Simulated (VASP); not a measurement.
# Rb2BaS2 in VASP: a series of runs

Runs on Rb2BaS2. Level: PBE. Tasks: single point, relaxation of cell and atoms.

All numbers are computed with VASP 6.6.1; they aren't measurements. Logs are shortened: lines on timing, memory, paths and dates and some standing lists are left out, and cuts for length are marked.

## Step 1: The cell of the first run

The typed cell holds 10 atoms: a = 4.937 Å, b = 8.563 Å, c = 8.586 Å, α = 90.06°, β = 89.99°, γ = 89.99°.

## Step 2: Single point, PBE

INCAR

```
SYSTEM = Rb2BaS2
ALGO = Normal
EDIFF = 1E-6
ENCUT = 520
GGA = PE
ISIF = 2
ISMEAR = 0
LASPH = .TRUE.
LCHARG = .FALSE.
LREAL = .FALSE.
LWAVE = .FALSE.
NBANDS = 51
NELM = 60
PREC = Accurate
SIGMA = 0.1
```

KPOINTS

```
k-points
0
G
  4 2 2
  0 0 0
```

POSCAR

```
Rb2BaS2
1.0
    2.4677550475     -4.2754657267     -0.0004746511
   -7.4157068567     -4.2825835423      0.0044843747
    0.0045096741      0.0011585272     -8.5861477155
Rb Ba S
4 2 4
Direct
    0.0001625697      0.6661040136      0.6382101625
    0.5000565068      0.1663612253      0.6395678353
    0.5000205716      0.8343613215      0.3614985860
    0.9997653109      0.3333380867      0.3606299969
    0.4998701907      0.5001010330      0.0001525848
   -0.0001920606     -0.0004695030     -0.0000928019
   -0.0000092857      0.6667986736      0.1993341045
    0.4999719731      0.1667576680      0.1983844421
    0.5001980418      0.8331572508      0.8008919603
    1.0001561814      0.3334902304      0.8014231294
```

Potentials or basis: VASP PAW PBE potentials, release 64 (Rb_sv, Ba_sv, S).

Started as:

```console
> cat potpaw_PBE.64/Rb_sv/POTCAR potpaw_PBE.64/Ba_sv/POTCAR potpaw_PBE.64/S/POTCAR > POTCAR
> mpirun -np 1 vasp_std > vasp.out
```

OUTCAR:

```text
SYSTEM = Rb2BaS2
   EDIFF = 1E-6
   ENCUT = 520
   GGA = PE
   ISIF = 2
   ISMEAR = 0
   LASPH = .TRUE.
   LREAL = .FALSE.
   NELM = 60
   PREC = Accurate

 ion  position               nearest neighbor table
   1  0.000  0.666  0.638-   9 3.18  10 3.18   9 3.18   4 3.71   3 3.72   3 3.72   7 3.77   5 4.22
                             6 4.22   5 4.22   2 4.94   2 4.94   2 4.94   2 4.94
   2  0.500  0.166  0.640-  10 3.17   9 3.17  10 3.17   3 3.71   4 3.72   4 3.73   8 3.79   6 4.21
                             6 4.21   5 4.21   1 4.94   1 4.94   1 4.94   1 4.94
   3  0.500  0.834  0.361-   8 3.17   7 3.18   7 3.18   2 3.71   1 3.72   1 3.72   9 3.77   6 4.21
                             6 4.21   5 4.22   4 4.93   4 4.93   4 4.95   4 4.95
   4  1.000  0.333  0.361-   8 3.17   8 3.17   7 3.17   1 3.71   2 3.72   2 3.73  10 3.78   5 4.21
                             5 4.21   6 4.21   3 4.93   3 4.93   3 4.95   3 4.95
   5  0.500  0.500  0.000-  10 3.32  10 3.32   7 3.32   8 3.33   7 3.33   9 3.33   4 4.21   4 4.21
                             2 4.21   1 4.22   1 4.22   3 4.22
   6  1.000  1.000  1.000-   9 3.32   8 3.32   9 3.32   8 3.32   7 3.33  10 3.33   2 4.21   2 4.21
                             3 4.21   4 4.21   3 4.21   1 4.22
   7  1.000  0.667  0.199-   4 3.17   3 3.18   3 3.18   5 3.32   5 3.33   6 3.33   1 3.77
   8  0.500  0.167  0.198-   4 3.17   4 3.17   3 3.17   6 3.32   6 3.32   5 3.33   2 3.79
   9  0.500  0.833  0.801-   2 3.17   1 3.18   1 3.18   6 3.32   6 3.32   5 3.33   3 3.77
  10  0.000  0.333  0.801-   2 3.17   2 3.17   1 3.18   5 3.32   5 3.32   6 3.33   4 3.78

  LATTYP: Found a triclinic cell.
 ALAT       =     9.9030740049
 B/A-ratio  =     0.4984855725
 C/A-ratio  =     0.8647298325
 COS(alpha) =     0.0002339265
 COS(beta)  =     0.0010234846
 COS(gamma) =     0.4982758855

  Lattice vectors:

 A1 = (  -2.4632453734,   4.2766242539,  -8.5856730644)
 A2 = (  -2.4677550475,   4.2754657267,   0.0004746511)
 A3 = (   7.4157068567,   4.2825835423,  -0.0044843747)

Analysis of symmetry for initial positions (statically):
=====================================================================
 Subroutine PRICEL returns:
 Original cell was already a primitive cell.

 Routine SETGRP: Setting up the symmetry group for a
 triclinic supercell.

 Subroutine GETGRP returns: Found  1 space group operations
 (whereof  1 operations were pure point group operations)
 out of a pool of  2 trial point group operations.

The static configuration has the point symmetry C_1 .

Analysis of symmetry for dynamics (positions and initial velocities):
=====================================================================
 Subroutine PRICEL returns:
 Original cell was already a primitive cell.

 Routine SETGRP: Setting up the symmetry group for a
 triclinic supercell.

 Subroutine GETGRP returns: Found  1 space group operations
 (whereof  1 operations were pure point group operations)
 out of a pool of  2 trial point group operations.

The dynamic configuration has the point symmetry C_1 .

 Subroutine INISYM returns: Found  1 space group operations
 (whereof  1 operations are pure point group operations),
 and found     1 'primitive' translations

----------------------------------------------------------------------------------------

                                     Primitive cell

  volume of cell :     362.9704

  direct lattice vectors                    reciprocal lattice vectors
     2.467755047 -4.275465727 -0.000474651     0.101305470 -0.175420171  0.000029539
    -7.415706857 -4.282583542  0.004484375    -0.101137112 -0.058375299 -0.000060996
     0.004509674  0.001158527 -8.586147715    -0.000058422 -0.000020791 -0.116466700

  length of vectors
     4.936539515  8.563483525  8.586148978     0.202571063  0.116774975  0.116466716

  position of ions in fractional coordinates (direct lattice)
     0.000162570  0.666104014  0.638210163
     0.500056507  0.166361225  0.639567835
     0.500020572  0.834361321  0.361498586
     0.999765311  0.333338087  0.360629997
     0.499870191  0.500101033  0.000152585
     0.999807939  0.999530497  0.999907198
     0.999990714  0.666798674  0.199334104
     0.499971973  0.166757668  0.198384442
     0.500198042  0.833157251  0.800891960
     0.000156181  0.333490230  0.801423129

  ion indices of the primitive-cell ions
   primitive index   ion index
                 1           1
                 2           2
                 3           3
                 4           4
                 5           5
                 6           6
                 7           7
                 8           8
                 9           9
                10          10

----------------------------------------------------------------------------------------

 KPOINTS: k-points

Automatic generation of k-mesh.
 Grid dimensions read from file:
 generate k-points for:    4    2    2

 Generating k-lattice:

[... 41 lines left out ...]
   ICHARG =      2    charge: 1-file 2-atom 10-const
   ISPIN  =      1    spin polarized calculation?
   LNONCOLLINEAR =      F non collinear calculations
   LSORBIT =      F    spin-orbit coupling
   LASPH  =      T    aspherical Exc in radial PAW
   ENCUT  =  520.0 eV  38.22 Ry    6.18 a.u.   9.18 15.92 15.96*2*pi/ulx,y,z
   NELM   =     60;   NELMIN=  2; NELMDL= -5     # of ELM steps
   EDIFF  = 0.1E-05   stopping-criterion for ELM
   LREAL  =      F    real-space projection
   EDIFFG = 0.1E-04   stopping-criterion for IOM
   NSW    =      0    number of steps for IOM
   IBRION =     -1    ionic relax: 0-MD 1-quasi-New 2-CG
   NFREE  =      0    steps in history (QN), initial steepest desc. (CG)
   ISIF   =      2    stress and relaxation
   ISYM   =      2    0-nonsym 1-usesym 2-fastsym
   POTIM  = 0.5000    time-step for ionic-motion
   TEBEG  =    0.0;   TEEND  =   0.0 temperature during run
   PSTRESS=    0.0 pullay stress
   NELECT =      80.0000    total number of electrons
   NUPDOWN=      -1.0000    fix difference up-down
   EMIN   =  10.00;   EMAX   =-10.00  energy-range for DOS
   EFERMI =   0.00;   METHOD = LEGACY
   ISMEAR =     0;   SIGMA  =   0.10  broadening in eV -4-tet -1-fermi 0-gaus
   EFERMI_NEDOS =   21; number of points for ismear=-14 and -15
   IALGO  =     38    algorithm
   IMIX   =      4    mixing-type and parameters
     AMIX     =   0.40;   BMIX     =  1.00
     AMIX_MAG =   1.60;   BMIX_MAG =  1.00
  volume/ion in A,a.u.               =      36.30       244.94
  Fermi-wavevector in a.u.,A,eV,Ry     =   0.988889  1.868730 13.305169  0.977902
  Thomas-Fermi vector in A             =   2.120449
   LORBIT       =      0    0 simple, 1 ext, 2 COOP (PROOUT), +10 PAW based schemes
   GGA     = PE    functional components
   LHFCALC =     F    Hartree Fock is set to
   AEXX    =    0.0000 exact exchange contribution
   IVDW    =     0    specifies the selected vdW correction
   LEPSILON=     F    determine dielectric tensor
   LRPA    =     F    only Hartree local field effects (RPA)
 non-spin polarized calculation
 Gauss-broadening in eV      SIGMA  =   0.10
  energy-cutoff  :      520.00
  volume of cell :      362.97
 maximum number of plane-waves:      9814
 NGX is ok and might be reduce to    40

 number of electron      80.0000004 magnetization

 Free energy of the ion-electron system (eV)
  ---------------------------------------------------
  ext. energy  EPLUGINS =         0.00000000
  ---------------------------------------------------
  free energy    TOTEN  =       -37.60791695 eV

  energy without entropy =      -37.60791695  energy(sigma->0) =      -37.60791695

 E-fermi :   1.0301     XC(G=0):  -7.7963

 val. band max:        0.5586037647   @ k =   0.2500   0.5000   0.5000
 cond. band min:       2.8755922207   @ k =   0.0000   0.0000   0.0000
 fundamental gap:      2.3169884560
 Fermi energy:         1.0301015830

 k-point     1 :       0.0000    0.0000    0.0000
  band No.  band energies     occupation
      1     -25.8283      2.00000
      2     -25.8161      2.00000
      3     -25.6752      2.00000
      4     -25.6412      2.00000
      5     -25.6103      2.00000
      6     -25.5829      2.00000
[... 43 lines left out ...]
     50       5.9803      0.00000
     51       6.3028      0.00000
[... 592 lines left out ...]
     50       5.9909      0.00000
     51       6.0362      0.00000

------------------------ aborting loop because EDIFF is reached ----------------------------------------

  FORCE on cell =-STRESS in cart. coord.  units (eV):
  Direction    XX          YY          ZZ          XY          YZ          ZX
  --------------------------------------------------------------------------------------
  -------------------------------------------------------------------------------------
  Total        0.5012861      0.5148068      0.5508350     -0.0279876      0.0027220      0.0191764
  in kB        2.2127126      2.2723938      2.4314250     -0.1235391      0.0120152      0.0846462
  external PRESSURE =       2.3055105 kB  Pullay stress =       0.0000000 kB

 VOLUME and BASIS-vectors are now :
 -----------------------------------------------------------------------------
  energy-cutoff  :      520.00
  volume of cell :      362.97
      direct lattice vectors                 reciprocal lattice vectors
     2.467755047 -4.275465727 -0.000474651     0.101305470 -0.175420171  0.000029539
    -7.415706857 -4.282583542  0.004484375    -0.101137112 -0.058375299 -0.000060996
     0.004509674  0.001158527 -8.586147715    -0.000058422 -0.000020791 -0.116466700

 POSITION                                       TOTAL-FORCE (eV/Angst)
 -----------------------------------------------------------------------------------
     -4.93635     -2.85260     -5.47678         0.001194     -0.000404      0.013759
      0.00322     -2.84969     -5.49092        -0.005435     -0.004546      0.022713
     -4.95182     -5.71062     -3.10038         0.005713      0.004898     -0.015400
     -0.00314     -5.70159     -3.09540         0.000393     -0.001243     -0.023546
     -2.47504     -4.27890      0.00070        -0.000446     -0.001546      0.002288
     -4.94043     -8.55406     -8.58134        -0.002726     -0.003735      0.000330
     -2.47615     -7.13082     -1.70900        -0.003872     -0.003098     -0.021165
     -0.00192     -2.85154     -1.70285         0.002349      0.002616     -0.022905
     -4.94047     -5.70572     -6.87308         0.002275      0.003848      0.020792
     -2.46907     -1.42794     -6.87964         0.000555      0.003210      0.023134
 -----------------------------------------------------------------------------------
    total drift:                               -0.000011     -0.000008     -0.000001

  FREE ENERGIE OF THE ION-ELECTRON SYSTEM (eV)
  ---------------------------------------------------
  free  energy   TOTEN  =       -37.6079169479 eV

  energy  without entropy=      -37.6079169479  energy(sigma->0) =      -37.60791695
```

Run time: 2.3 min. Hardware: 1 thread of Intel Xeon 6975P-C (Granite Rapids), shared host; peak memory 0.52 GiB.

What came out:

```yaml
Free_energy: -37.6079 eV
Pressure: 0.2 GPa
Largest_force: 0.024 eV/Å
Band_gap_on_the_k_mesh: 2.32 eV
```

Forces on the atoms (eV/Å):
```
Rb   0.001  0.000  0.014
Rb  -0.005 -0.005  0.023
Rb   0.006  0.005 -0.015
Rb   0.000 -0.001 -0.024
Ba   0.000 -0.002  0.002
Ba  -0.003 -0.004  0.000
S   -0.004 -0.003 -0.021
S    0.002  0.003 -0.023
S    0.002  0.004  0.021
S    0.001  0.003  0.023
```

Levels at points of the mesh, in eV from the valence-band top:
```
           k point  band 38  band 39  band 40  band 41  band 42  band 43
(0.00, 0.00, 0.00)    -0.14    -0.14    -0.11     2.32     2.93     3.89
(0.50, 0.00, 0.00)    -0.27    -0.13    -0.13     3.23     3.23     4.03
(0.00, 0.50, 0.00)    -0.14    -0.05    -0.05     3.18     3.19     3.72
(0.50, 0.50, 0.00)    -0.26    -0.11    -0.11     2.93     2.94     3.88
(0.00, 0.00, 0.50)    -0.15    -0.05    -0.05     3.24     3.34     3.58
(0.50, 0.00, 0.50)    -0.26    -0.06    -0.06     3.47     3.48     3.89
(0.00, 0.50, 0.50)    -0.12    -0.02    -0.02     3.18     3.19     3.62
(0.50, 0.50, 0.50)    -0.19    -0.16    -0.16     3.34     3.35     3.58
```

Caveat: spin-orbit coupling is left out, which moves the levels of the heavy elements.

## Step 3: Single point, PBE

This run uses another cell than the first one, of 36.42 Å³/atom.

INCAR

```
PREC = Accurate
ENCUT = 520
EDIFF = 1E-6
ISMEAR = 0
SIGMA = 0.1
LREAL = False
LASPH = True
NELM = 100
ALGO = Normal
ISIF = 2
LWAVE = False
LCHARG = False
GGA = PE
NBANDS = 51
```

KPOINTS

```
Automatic mesh
0
Gamma
  4 2 2
```

POSCAR

```
Rb2BaS2
1.0
    2.4687559129     -4.2760106726      0.0000000000
   -7.4062677386     -4.2760106726      0.0000000000
    0.0000000000      0.0000000000     -8.6244044963
Rb Ba S
4 2 4
Direct
    0.0000000000      0.6666666667      0.6395764812
    0.5000000000      0.1666666667      0.6395764812
    0.5000000000      0.8333333333      0.3604235188
    1.0000000000      0.3333333333      0.3604235188
    0.5000000000      0.5000000000      0.0000000000
    0.0000000000      0.0000000000      0.0000000000
    0.0000000000      0.6666666667      0.1979345336
    0.5000000000      0.1666666667      0.1979345336
    0.5000000000      0.8333333333      0.8020654664
    1.0000000000      0.3333333333      0.8020654664
```

Potentials or basis: VASP PAW PBE potentials, release 64 (Rb_sv, Ba_sv, S).

Started as:

```console
> cat potpaw_PBE.64/Rb_sv/POTCAR potpaw_PBE.64/Ba_sv/POTCAR potpaw_PBE.64/S/POTCAR > POTCAR
> mpirun -np 1 vasp_std > vasp.out
```

Wall time 2.2 min (1 thread of Intel Xeon 6975P-C (Granite Rapids), shared host); peak memory 0.52 GiB.

Results (log left out):

* Free energy: -37.6084 eV
* Pressure: 0.2 GPa
* Largest force: 0.040 eV/Å
* Band gap on the k mesh: 2.30 eV

Forces in eV/Å, atoms in the order of the input:
```
Rb   0.000  0.000  0.014
Rb   0.000  0.000  0.014
Rb   0.000  0.000 -0.014
Rb   0.000  0.000 -0.014
Ba   0.000  0.000  0.000
Ba   0.000  0.000  0.000
S    0.000  0.000 -0.040
S    0.000  0.000 -0.040
S    0.000  0.000  0.040
S    0.000  0.000  0.040
```

Levels at points of the mesh, in eV from the valence-band top:
```csv
k point,band 37,band 38,band 39,band 40,band 41,band 42,band 43,band 44
"(0.00, 0.00, 0.00)",-0.19,-0.13,-0.13,-0.11,2.30,2.94,3.86,4.05
"(0.50, 0.00, 0.00)",-0.28,-0.28,-0.13,-0.13,3.23,3.23,4.04,4.04
"(0.00, 0.50, 0.00)",-0.14,-0.14,-0.04,-0.04,3.17,3.17,3.71,3.71
"(0.50, 0.50, 0.00)",-0.26,-0.26,-0.11,-0.11,2.94,2.94,3.86,3.86
"(0.00, 0.00, 0.50)",-0.19,-0.15,-0.05,-0.05,3.21,3.34,3.57,3.77
"(0.50, 0.00, 0.50)",-0.26,-0.26,-0.06,-0.06,3.46,3.46,3.90,3.90
"(0.00, 0.50, 0.50)",-0.12,-0.12,-0.02,-0.02,3.16,3.16,3.62,3.62
"(0.50, 0.50, 0.50)",-0.19,-0.19,-0.15,-0.15,3.34,3.34,3.57,3.57
```

Caveat: spin-orbit coupling is left out, which moves the levels of the heavy elements.

## Step 4: Relaxation of cell and atoms, PBE

INCAR

```
ALGO = Normal ; EDIFF = 1E-6
EDIFFG = -0.01 ; ENCUT = 600
GGA = PE ; IBRION = 2
ISIF = 3 ; ISMEAR = 0
LASPH = T ; LCHARG = F
LREAL = F ; LWAVE = F
NELM = 100 ; NSW = 100
PREC = Accurate ; SIGMA = 0.02
```

KPOINTS

```
k-points
0
Gamma
  6 6 4
```

POSCAR

```
Rb2BaS2
1.0
    4.9485564558      0.0000000000      0.0000000000
   -2.4742782279      4.2855756028      0.0000000000
    0.0000000000      0.0000000000      8.4773504401
Rb Ba S
2 1 2
Direct
    0.6666666667      0.3333333333      0.3645724192
    0.3333333333      0.6666666667      0.6354275808
    0.0000000000      0.0000000000      0.0000000000
    0.6666666667      0.3333333333      0.7991546921
    0.3333333333      0.6666666667      0.2008453079
```

Started as:

```console
> cat potpaw_PBE.64/Rb_sv/POTCAR potpaw_PBE.64/Ba_sv/POTCAR potpaw_PBE.64/S/POTCAR > POTCAR
> mpirun -np 1 vasp_std > vasp.out
```

It took 6.5 min on 1 thread of Intel Xeon 6975P-C (Granite Rapids), shared host; peak memory 0.43 GiB.

Results (log left out):

* Free energy: -18.8076 eV
* Relaxed volume: 36.64 Å³/atom
* Relaxed cell: a = 4.946 Å, b = 4.946 Å, c = 8.648 Å, α = 90.00°, β = 90.00°, γ = 120.00°
* Space group after relaxing (to 0.1 Å): P-3m1 (No. 164)
* Energy gained by relaxing: 0.9 meV/atom
* Ionic steps: 10
* Pressure after relaxing: 0.0 GPa
* Largest force after relaxing: 0.006 eV/Å
* Band gap on the k mesh: 2.29 eV (least direct gap 2.42 eV)

Forces in eV/Å, atoms in the order of the input:
```
Rb   0.000  0.000 -0.006
Rb   0.000  0.000  0.006
Ba   0.000  0.000  0.000
S    0.000  0.000 -0.003
S    0.000  0.000  0.003
```

Step by step:
```csv
step,energy change (eV),largest force (eV/Å),pressure (GPa),volume (Å³)
1,0.0000,0.0155,0.32,179.78
2,-0.0024,0.0339,0.06,181.68
3,-0.0026,0.0394,-0.02,182.27
4,-0.0030,0.0341,-0.02,182.36
5,-0.0038,0.0195,-0.01,182.63
6,-0.0036,0.0562,0.02,183.14
7,-0.0040,0.0340,0.00,182.85
8,-0.0043,0.0251,0.00,182.93
9,-0.0045,0.0117,0.00,183.18
10,-0.0046,0.0061,0.01,183.19
```

Final structure:
```cif
data_structure
_symmetry_space_group_name_H-M 'P 1'
_symmetry_Int_Tables_number 1
_cell_length_a 4.9456
_cell_length_b 4.9456
_cell_length_c 8.6483
_cell_angle_alpha 90.000
_cell_angle_beta 90.000
_cell_angle_gamma 120.000
_cell_volume 183.19
loop_
_atom_site_label
_atom_site_type_symbol
_atom_site_fract_x
_atom_site_fract_y
_atom_site_fract_z
_atom_site_occupancy
Rb1 Rb 0.66667 0.33333 0.36167 1
Rb2 Rb 0.33333 0.66667 0.63833 1
Ba1 Ba 0.00000 0.00000 0.00000 1
S1 S 0.66667 0.33333 0.80054 1
S2 S 0.33333 0.66667 0.19946 1
```

Levels at points of the mesh, in eV from the valence-band top:
| k point | band 16 | band 17 | band 18 | band 19 | band 20 | band 21 | band 22 | band 23 | band 24 |
| --- | --- | --- | --- | --- | --- | --- | --- | --- | --- |
| (0.00, 0.00, 0.00) | -0.66 | -0.66 | -0.20 | -0.13 | -0.13 | 2.29 | 4.04 | 4.04 | 4.62 |
| (0.50, 0.00, 0.00) | -0.48 | -0.47 | -0.34 | -0.27 | -0.11 | 2.93 | 3.86 | 4.99 | 5.29 |
| (0.00, 0.00, 0.50) | -0.71 | -0.71 | -0.47 | -0.05 | -0.05 | 3.20 | 3.74 | 4.25 | 4.25 |
| (0.50, 0.00, 0.50) | -0.47 | -0.44 | -0.27 | -0.20 | -0.16 | 3.33 | 3.57 | 4.92 | 5.33 |

Caveat: spin-orbit coupling is left out, which moves the levels of the heavy elements. A k mesh can miss the band edges.

## Step 5: Summary

| task | cell | k mesh | cutoff (eV) | smearing | gap on the mesh (eV) | pressure (GPa) | largest force (eV/Å) |
| --- | --- | --- | --- | --- | --- | --- | --- |
| single point | a = 4.937, b = 8.563, c = 8.586 Å, angles 90.1, 90.0, 90.0°, 10 atoms, atomic positions A | 4 × 2 × 2 | 520 | gaussian 0.1 eV | 2.32 | 0.2 | 0.02 |
| single point | a = 4.938, b = 8.552, c = 8.624 Å, 10 atoms, atomic positions B | 4 × 2 × 2 | 520 | gaussian 0.1 eV | 2.30 | 0.2 | 0.04 |
| relaxation of cell and atoms | relaxed from a = 4.949, b = 4.949, c = 8.477 Å, angles 90.0, 90.0, 120.0°, 5 atoms, atomic positions C | 6 × 6 × 4 | 600 | gaussian 0.02 eV | 2.29 | 0.0 | 0.01 |

Alike in all rows: level PBE; potentials or basis VASP PAW PBE potentials, release 64 (Rb_sv, Ba_sv, S); no spin polarisation.

Caveats: spin-orbit coupling is left out, which moves the levels of the heavy elements.

Total energies depend on the potentials used, so only differences within one code and one set of settings carry meaning.
